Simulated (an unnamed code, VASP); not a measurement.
**Ta2SiO3: VASP beside the unnamed code**

```
Ta Si O
1.0
     4.07388    0.00000    0.00000
     0.00000    4.07388    0.00000
     0.00000    0.00000    5.70098
Ta Si O
2 1 3
Direct
  0.50000 0.50000 0.00000
  0.50000 0.50000 0.50000
  0.00000 0.00000 0.50000
  0.50000 0.00000 0.50000
  0.00000 0.50000 0.50000
  0.00000 0.00000 0.00000
```

Alike in both runs: functional PBE; k mesh 3 × 3 × 2; occupations gaussian, width 0.15 eV; no spin polarisation.

The unnamed code relaxed the structure, and its values are those at the end. VASP's run is a single point on that final structure, the one shown.

```csv
,VASP,unnamed code
version,VASP 6.6.1,unnamed code
potentials or method,"VASP PAW PBE potentials, release 64 (Ta_sv_GW, Si, O)","scalar-relativistic, plane waves, PAW"
plane-wave cutoff (eV),700,420
valence electrons in the cell,48,48
```

|  | VASP | unnamed code | unnamed code less VASP |
| --- | --- | --- | --- |
| gap on the k mesh at the Fermi level (eV) | none | none | - |
| pressure (GPa) | 0.6 | 0.7 | +0.18 |

A gap of «none» marks a metal or a gap that the smearing closes. The functional is the same, so the differences come from potentials, cutoffs and numerics.

The k mesh is coarse, so the values compare programs but aren't converged. Spin-orbit coupling is off throughout.

How long it took:

|  | VASP | unnamed code |
| --- | --- | --- |
| wall time | not given | 5.1 s |
| run on | 1 core | 1 thread |
| processor | AMD EPYC 7R43 (Zen 3) | Intel Xeon Platinum 8488C (Sapphire Rapids) |
| launch command | `mpirun -np 1 vasp_std > vasp.out` | `dft run input.yaml --threads 1 --pin off --max-ram 2560MiB --backend cpu --events-out ev --progress --plain --runs-dir out` |

Each time is that of a single run on a shared host, so it is rough. The unnamed code's time covers its whole relaxation, of 5 steps. The unnamed code was a development build. These times show the scale of the cost.
